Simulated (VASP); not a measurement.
CdGa: single point with PBE

CdGa:

```xyz
2
Lattice="0.0000 3.1258 3.1258 3.1258 0.0000 3.1258 3.1258 3.1258 0.0000" Properties=species:S:1:pos:R:3 pbc="T T T"
Cd    0.0000    0.0000    0.0000
Ga    4.6887    4.6887    4.6887
```

| Property | Result |
| --- | --- |
| Program | VASP 6.6.1 |
| Task | single point |
| Functional | PBE |
| Potentials or basis | VASP PAW PBE potentials, release 64 (Cd, Ga_d) |
| Cutoff | 520 eV |
| k mesh | 6 × 6 × 6 |
| Occupations | gaussian, width 0.1 eV |
| Spin | no spin polarisation |
| Dipole correction | no |
| Further INCAR settings | ALGO = Normal; EDIFF = 1e-06; NBANDS = 20 |

| Item | Value |
| --- | --- |
| Pressure | 0.2 GPa |
| Band gap on the k mesh | zero (an odd number of electrons rules out a gap without spin polarisation) |

Levels at points of the mesh, in eV from the Fermi level:
| k point | band 8 | band 9 | band 10 | band 11 | band 12 | band 13 | band 14 | band 15 | band 16 | band 17 |
| --- | --- | --- | --- | --- | --- | --- | --- | --- | --- | --- |
| (0.00, 0.00, 0.00) | -8.89 | -8.70 | -8.70 | -8.13 | 3.18 | 3.18 | 3.18 | 3.45 | 5.30 | 5.30 |
| (0.50, 0.00, 0.00) | -8.84 | -8.69 | -8.69 | -6.00 | -3.51 | 1.79 | 1.79 | 3.41 | 6.04 | 6.04 |
| (0.50, 0.50, 0.00) | -8.74 | -8.74 | -8.68 | -5.13 | -3.49 | 0.07 | 0.07 | 3.03 | 3.48 | 11.46 |

Wall time 20 s on 1 thread of Intel(R) Xeon(R) 6975P-C (Granite Rapids), with other jobs on the host, peak memory 0.2 GiB.
